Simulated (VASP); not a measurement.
Wanted: the native input for a VASP 6.6.1 run.

| Property | Result |
| --- | --- |
| Task | single point |
| Functional | r2SCAN |
| Potentials or basis | VASP PAW PBE potentials, release 64 (Ti_sv, Co) |
| Cutoff | 660 eV |
| k mesh | 6 × 6 × 6 |
| Occupations | fermi-dirac, width 0.1 eV |
| Spin | collinear spin, ferromagnetic start |
| Starting moments | [0.0, 2.5] μB |
| Dipole correction | no |
| Further INCAR settings | ALGO = Normal; EDIFF = 1e-06; NBANDS = 22 |

TiCo:

```
Ti Co
1.0
     2.98611    0.00000    0.00000
     0.00000    2.98611    0.00000
     0.00000    0.00000    2.98611
Ti Co
1 1
Direct
  0.00000 0.00000 0.00000
  0.50000 0.50000 0.50000
```

The input as run:

POSCAR

```
TiCo
1.0
    2.9861110000      0.0000000000      0.0000000000
    0.0000000000      2.9861110000      0.0000000000
    0.0000000000      0.0000000000      2.9861110000
Ti Co
1 1
Direct
    0.0000000000      0.0000000000      0.0000000000
    0.5000000000      0.5000000000      0.5000000000
```

INCAR.step1

```
PREC     = Accurate       # precision mode
ENCUT    = 660            # plane-wave cutoff, eV
ISMEAR   = -1             # smearing method
SIGMA    = 0.1            # smearing width, eV
LREAL    = F              # projectors in reciprocal space
LASPH    = T              # aspherical terms in the spheres
NELM     = 200            # most SCF steps
ISPIN    = 2              # spin polarisation
MAGMOM   = 0 2.5          # initial moments
LMAXMIX  = 4              # l up to which the mixer works
NBANDS   = 22             # bands
GGA      = PE             # functional
ALGO     = Normal         # electronic algorithm
EDIFF    = 1E-5           # SCF threshold, eV
LWAVE    = T              # write WAVECAR
LCHARG   = F              # write CHGCAR
GGA_COMPAT= F
```

INCAR.step2

```
PREC     = Accurate       # precision mode
ENCUT    = 660            # plane-wave cutoff, eV
EDIFF    = 1E-6           # SCF threshold, eV
ISMEAR   = -1             # smearing method
SIGMA    = 0.1            # smearing width, eV
LREAL    = F              # projectors in reciprocal space
LASPH    = T              # aspherical terms in the spheres
NELM     = 200            # most SCF steps
ALGO     = Normal         # electronic algorithm
ISIF     = 2              # what is computed and relaxed
LWAVE    = F              # write WAVECAR
LCHARG   = T              # write CHGCAR
ISPIN    = 2              # spin polarisation
MAGMOM   = 0 2.5          # initial moments
LORBIT   = 11             # projections on sites
LMAXMIX  = 4              # l up to which the mixer works
METAGGA  = R2SCAN         # meta-GGA
LMIXTAU  = T            
LELF     = T              # ELF
LVHAR    = T            
NBANDS   = 22             # bands
ISTART   = 1            
GGA_COMPAT= F
```

KPOINTS

```
regular mesh
0
Gamma
  6 6 6
```

Potentials or basis: VASP PAW PBE potentials, release 64 (Ti_sv, Co).

Launch:

```sh
$ cat potpaw_PBE.64/Ti_sv/POTCAR potpaw_PBE.64/Co/POTCAR > POTCAR
$ cp INCAR.step1 INCAR
$ mpirun -np 1 vasp_std > vasp.out
$ cp INCAR.step2 INCAR
$ mpirun -np 1 vasp_std > vasp.out
```

It gave:

```json
{
 "Pressure": "0.6 GPa",
 "Net moment": "0.94 μB per cell",
 "Site moments": "Ti -0.24; Co +1.36 μB",
 "Valence electrons inside the program's atomic spheres": "Ti 10.25; Co 8.32"
}
```

Caveat: the PAW data sets were made with another functional, which shifts forces and pressure a little.

Wall time 5.3 min on 1 thread of Intel(R) Xeon(R) Processor (Emerald Rapids), on a shared host, peak memory 0.2 GiB.
